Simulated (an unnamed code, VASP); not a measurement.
## Two plane-wave programs on TaN

```
Ta N
1.0
     3.04800    0.00000    0.00000
    -1.52400    2.63965    0.00000
     0.00000    0.00000    4.91800
Ta N
2 2
Direct
  0.00000 0.00000 0.00000
  0.00000 0.00000 0.50000
  0.33333 0.66667 0.25000
  0.66667 0.33333 0.75000
```

Alike in both runs: task single point; functional PBE; k mesh 7 × 7 × 4; occupations gaussian, width 0.05 eV; collinear spin; Hubbard terms Ta d U = 4.0 eV, J = 0.9 eV.

|  | VASP | unnamed code |
| --- | --- | --- |
| version | VASP 6.6.1 | unnamed code |
| potentials or method | VASP PAW PBE potentials, release 64 (Ta_sv_GW, N) | scalar-relativistic, plane waves, PAW |
| plane-wave cutoff (eV) | 700 | 420 |
| valence electrons in the cell | 36 | 36 |

The unnamed code gave:

| Item | Value |
| --- | --- |
| gap on the k mesh at the Fermi level (eV) | none |
| rms of the force components (eV/Å) | 0.004 |
| net moment per atom (μB) | 0.00 |

Task: Estimate VASP's values.

Result: gap on the k mesh at the Fermi level (eV): none; rms of the force components (eV/Å): 0.000; net moment per atom (μB): 0.00.

The programs project onto different local orbitals, so the same U acts differently, and such runs can settle in different states. Atom by atom the forces differ by 0.004 eV/Å (rms over components). A gap of «none» marks a metal or a gap that the smearing closes. The unnamed code's warnings: filled band counts differ across k points, seeded moment not kept, specified occupation not kept, symmetry narrowed by occupation matrices.

Spin-orbit coupling is off throughout.

How long it took:

- unnamed code: 9.6 s of wall time on 2 threads of an Intel Xeon Platinum 8375C (Ice Lake), started by `dft run input.yaml --threads 2 --pin off --max-ram 3072MiB --backend cpu --events-out ev --progress --plain --runs-dir out`.

Each run was timed once on a host shared with other jobs, which can slow it. A time includes anything else that the run computed. The unnamed code was a development build. These times show the scale of the cost.
